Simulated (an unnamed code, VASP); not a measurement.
**One calculation of Ta16Cu, two programs**

```
Ta Cu
1.0
     6.57000    0.00000    0.00000
     0.00000    6.57000    0.00000
     0.00000    0.00000   21.90992
Ta Cu
16 1
Direct
  0.25000 0.25000 0.18257
  0.25000 0.75000 0.18257
  0.75000 0.25000 0.18257
  0.75000 0.75000 0.18257
  0.00000 0.00000 0.25753
  0.00000 0.50000 0.25753
  0.50000 0.00000 0.25753
  0.50000 0.50000 0.25753
  0.25000 0.25000 0.33265
  0.25000 0.75000 0.33265
  0.75000 0.25000 0.33265
  0.75000 0.75000 0.33265
  0.00000 0.00000 0.40210
  0.00000 0.50000 0.40210
  0.50000 0.00000 0.40210
  0.50000 0.50000 0.40210
  0.12500 0.25000 0.54359
```

Alike in both runs: task single point; functional PBE; dispersion D3(BJ); k mesh 4 × 4 × 1; occupations gaussian, width 0.1 eV; no spin polarisation.

|  | VASP | unnamed code |
| --- | --- | --- |
| version | VASP 6.6.1 | unnamed code |
| potentials or method | VASP PAW PBE potentials, release 64 (Ta_pv, Cu) | scalar-relativistic, plane waves, PAW |
| plane-wave cutoff (eV) | 520 | 420 |
| valence electrons in the cell | 187 | 227 |

|  | VASP | unnamed code | unnamed code less VASP |
| --- | --- | --- | --- |
| gap on the k mesh at the Fermi level (eV) | none | none | - |
| rms of the force components (eV/Å) | 0.342 | 0.339 | -0.0034 |

Atom by atom the forces differ by 0.005 eV/Å (rms over components). A gap of «none» marks a metal or a gap that the smearing closes. VASP's potentials hold 187 valence electrons a cell and the unnamed code's 227, so a difference there can come from the potentials and not from the codes. The unnamed code's warnings: vacuum below fermi.

Spin-orbit coupling is off throughout.

Run times:

- unnamed code: 153 s of wall time on 4 threads of an Arm Neoverse V1, started by `dft run input.yaml --threads 4 --pin off --max-ram 12288MiB --backend cpu --events-out ev --progress --plain --runs-dir out`.

Each time is that of a single run on a shared host, so it is rough. A time includes anything else that the run computed. The unnamed code was a development build. These times show the scale of the cost.
